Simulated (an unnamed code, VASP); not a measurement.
**Two plane-wave programs on MgO**

The input INCAR:

```
SYSTEM = MgO
PREC     = Accurate       ! precision mode
ENCUT    = 840            ! plane-wave cutoff, eV
EDIFF    = 1E-6           ! SCF threshold, eV
ISMEAR   = -1             ! smearing method
SIGMA    = 5E-4           ! smearing width, eV
LREAL    = .FALSE.        ! projectors in reciprocal space
LASPH    = .TRUE.         ! aspherical terms in the spheres
NELM     = 120            ! most SCF steps
ALGO     = Normal         ! electronic algorithm
ISIF     = 2              ! what is computed and relaxed
LWAVE    = .FALSE.        ! write WAVECAR
LCHARG   = .FALSE.        ! write CHGCAR
GGA      = PE             ! functional
NBANDS   = 15             ! bands
GGA_COMPAT= .FALSE.
```

File KPOINTS:

```
regular mesh
0
G
  9 9 9
  0 0 0
```

File POSCAR:

```
MgO
1.0
    0.0000000000      2.1410000000      2.1410000000
    2.1410000000      0.0000000000      2.1410000000
    2.1410000000      2.1410000000      0.0000000000
Mg O
1 1
Direct
    0.0000000000      0.0000000000      0.0000000000
    0.5000000000      0.5000000000      0.5000000000
```

Input for the unnamed code:

```yaml
crystal:
  lattice:
    - [0.0, 2.141, 2.141]
    - [2.141, 0.0, 2.141]
    - [2.141, 2.141, 0.0]
  atoms:
    - { symbol: Mg, position: [0.0, 0.0, 0.0] }
    - { symbol: O, position: [0.5, 0.5, 0.5] }
hamiltonian:
  xc: pbe
  pseudopotentials: { kind: paw }
basis:
  ecutwfc: 420
kpoints:
  mp_grid: { grid: [9, 9, 9] }
scf:
  occupations: { method: fermi_dirac, width: 0.0005 }
  lower_state_search: "off"
  algorithm: density_mixing
  max_iter: 50
  mixing: {}
output:
  forces: true
  stress: true
```

Alike in both runs: task single point; functional PBE; k mesh 9 × 9 × 9; occupations fermi-dirac, width 0.0005 eV; no spin polarisation.

```csv
,VASP,unnamed code
version,VASP 6.6.1,unnamed code
potentials or method,"VASP PAW PBE potentials, release 64 (Mg_sv, O)","PAW, plane waves, scalar-relativistic"
plane-wave cutoff (eV),840,420
valence electrons in the cell,16,16
```

|  | VASP | unnamed code | unnamed code less VASP |
| --- | --- | --- | --- |
| pressure (GPa) | -2.8 | -2.8 | -0.01 |

The functional is the same, so the differences come from potentials, cutoffs and numerics.

Cost of the runs:

- unnamed code: 3 s of wall time on 2 threads of an Intel Xeon at 2.5 GHz (Skylake/Cascade Lake), started by `dft run input.yaml --threads 2 --pin off --max-ram 5120MiB --backend cpu --events-out ev --progress --plain --runs-dir out`.

Each time is that of a single run on a host shared with other jobs, which can slow it. A time includes anything else that the run computed. The unnamed code was a development build. These times show the scale of the cost.
